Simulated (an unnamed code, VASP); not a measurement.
## Al: VASP beside the unnamed code

Contents of POSCAR:

```
Al
1.0
   -1.5943685756      1.5943685756     -1.5943685756
   -1.5943685756     -1.5943685756      1.5943685756
    0.0000000000      6.3774743023      6.3774743023
Al
4
Direct
    0.0000000000      0.0000000000      0.0000000000
    0.5000000000      0.5000000000      0.2500000000
    0.0000000000      0.0000000000      0.5000000000
    0.5000000000      0.5000000000      0.7500000000
```

Contents of INCAR.step1:

```
  PREC = Accurate
  ENCUT = 520
  ISMEAR = 0
  SIGMA = 0.15
  LREAL = False
  LASPH = True
  NELM = 80
  NBANDS = 14
  GGA = PE
  ALGO = Normal
  EDIFF = 1E-4
  LWAVE = True
  LCHARG = False
```

The input INCAR.step2:

```
  PREC = Accurate
  ENCUT = 520
  EDIFF = 1E-6
  ISMEAR = 0
  SIGMA = 0.15
  LREAL = False
  LASPH = True
  NELM = 80
  ALGO = Normal
  ISIF = 2
  LWAVE = False
  LCHARG = False
  METAGGA = R2SCAN
  LMIXTAU = True
  NBANDS = 14
  ISTART = 1
```

Contents of KPOINTS:

```
regular mesh
0
Gamma
  22 22 7
```

Input for the unnamed code:

```yaml
crystal:
  lattice:
    - [-1.5943685756, 1.5943685756, -1.5943685756]
    - [-1.5943685756, -1.5943685756, 1.5943685756]
    - [0.0, 6.3774743023, 6.3774743023]
  atoms:
    - { symbol: Al, position: [0.0, 0.0, 0.0] }
    - { symbol: Al, position: [0.5, 0.5, 0.25] }
    - { symbol: Al, position: [0.0, 0.0, 0.5] }
    - { symbol: Al, position: [0.5, 0.5, 0.75] }
basis:
  ecutwfc: 500
kpoints:
  mp_grid: { grid: [22, 22, 7] }
hamiltonian:
  xc: r2scan
scf:
  occupations: { method: gaussian, width: 0.15 }
output:
  forces: true
  stress: true
  eigenvalues: true
  write_density: true
  write_potential: true
  elf: true
  volumetric_format: npy
```

Alike in both runs: task single point; functional r2SCAN; k mesh 22 × 22 × 7; occupations gaussian, width 0.15 eV; no spin polarisation.

|  | VASP | unnamed code |
| --- | --- | --- |
| version | VASP 6.6.1 | unnamed code |
| potentials or method | VASP PAW PBE potentials, release 64 (Al) | scalar-relativistic, plane waves, PAW |
| plane-wave cutoff (eV) | 520 | 500 |
| valence electrons in the cell | 12 | 12 |

The unnamed code gave:

| Property | Result |
| --- | --- |
| gap on the k mesh at the Fermi level (eV) | none |
| pressure (GPa) | 0.0 |

Question: Which values does VASP return?

Answer: gap on the k mesh at the Fermi level (eV): none; pressure (GPa): -0.3.

VASP's potentials were made for PBE, not for r2SCAN. A gap of «none» marks a metal or a gap that the smearing closes. With one functional, cell and mesh, what is left measures potentials, basis and numerics.

How long it took:

|  | VASP | unnamed code |
| --- | --- | --- |
| wall time | not given | 33 s |
| run on | 1 core | 2 threads |
| processor | Intel Xeon 8259CL | Arm Neoverse V2 |
| launch command | `mpirun -np 1 vasp_std > vasp.out` | `dft run input.yaml --threads 2 --pin off --max-ram 5120MiB --backend cpu --events-out ev --progress --plain --runs-dir out` |

Each run was timed once on a shared host, so it is rough. A time includes anything else that the run computed. The unnamed code was a development build. These times show the scale of the cost.
